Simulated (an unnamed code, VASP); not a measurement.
## SnO2 in VASP and in the unnamed code

```
Sn O
1.0
     4.72127    0.00000    0.00000
     0.00000    4.72425    0.00000
     0.00000    0.00000    3.19002
Sn O
2 4
Direct
  0.50000 0.50000 0.50000
  0.00000 0.00000 0.00000
  0.30557 0.30657 0.00000
  0.80557 0.19343 0.50000
  0.19443 0.80657 0.50000
  0.69443 0.69343 0.00000
```

Alike in both runs: task single point; functional LDA; k mesh 6 × 6 × 8; occupations gaussian, width 0.05 eV; no spin polarisation.

```csv
,VASP,unnamed code
version,VASP 6.6.1,unnamed code
potentials or method,"VASP PAW LDA potentials, release 64 (Sn_d, O)","scalar-relativistic, plane waves, PAW"
plane-wave cutoff (eV),520,420
valence electrons in the cell,52,52
```

VASP gave:

```
gap on the k mesh at the Fermi level (eV)                     : 1.20
least direct gap on the mesh (eV)                             : 1.20
pressure (GPa)                                                : 1.1
traceless stress, the component that is largest in VASP (GPa) : 0.34
rms of the force components (eV/Å)                            : 0.010
```

Question: Estimate the unnamed code's values.

Answer: gap on the k mesh at the Fermi level (eV): 1.16; least direct gap on the mesh (eV): 1.16; pressure (GPa): 0.0; traceless stress, the component that is largest in VASP (GPa): 0.04; rms of the force components (eV/Å): 0.001.

LDA's correlation is that of Perdew and Zunger in VASP and of Perdew and Wang (1992) in the unnamed code. Atom by atom the forces differ by 0.010 eV/Å (rms over components).

How long it took:

- unnamed code: 6 s of wall time on 1 thread of an AMD EPYC 7R13 (Zen 3), started by `dft run input.yaml --threads 1 --pin off --max-ram 2560MiB --backend cpu --events-out ev --progress --plain --runs-dir out`.

Each run was timed once on a host shared with other jobs, which can slow it. A run may also have computed things that aren't shown. The unnamed code was a development build.
